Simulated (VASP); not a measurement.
Runs of VASP 6.6.1 on Tm. Symmetry: Im-3m, No. 229, cubic system. Conventional cell: a = 3.941 Å, b = 3.941 Å, c = 3.941 Å, α = 90.00°, β = 90.00°, γ = 90.00°. Within 4.5 Å of Tm (site symmetry m-3m) lie 14 Tm at 3.41 to 3.94 Å. This isn't the form of Tm at room conditions, which is hcp.

```tsv
U	gap on the mesh (eV)	pressure (GPa)	moment (μB)
Tm f U = 3.0 eV	none	0.3	1.18
Tm f U = 5.0 eV	none	1.6	1.18
Tm f U = 6.0 eV	none	3.1	1.19
Tm f U = 8.0 eV	none	(b)	1.19
Tm f U = 2.0 eV	none	0.8	(a)
```

Alike in all rows: task single point; level PBEsol+U; potentials or basis VASP PAW PBE potentials, release 64 (Tm); spin collinear, ferromagnetic start; cell as given; k mesh 7 × 7 × 7; cutoff (eV) 600; smearing fermi-dirac 0.05 eV.

**Question.** Estimate the missing entries.

**Answer.** (a) 1.17; (b) 1.4.

Caveats: the magnetic or orbital state may not be the lowest; the PAW data sets were made with another functional, which shifts forces and pressure a little; spin-orbit coupling is left out, which moves the levels of the heavy elements; the cell stands under pressure (at least some runs).

A k mesh can miss the band edges, and the runs leave out spin-orbit coupling on Tm.

A gap of «none» marks levels without a gap at the run's occupations.

Run times: 5 timed runs behind this (PBEsol+U single point) took 45 s to 1.8 min of wall time each (median 80 s), on one MPI rank of Intel Xeon 6975P-C (Granite Rapids). Launch command: `mpirun -np 1 vasp_std > vasp.out`. The hosts were shared with other jobs.
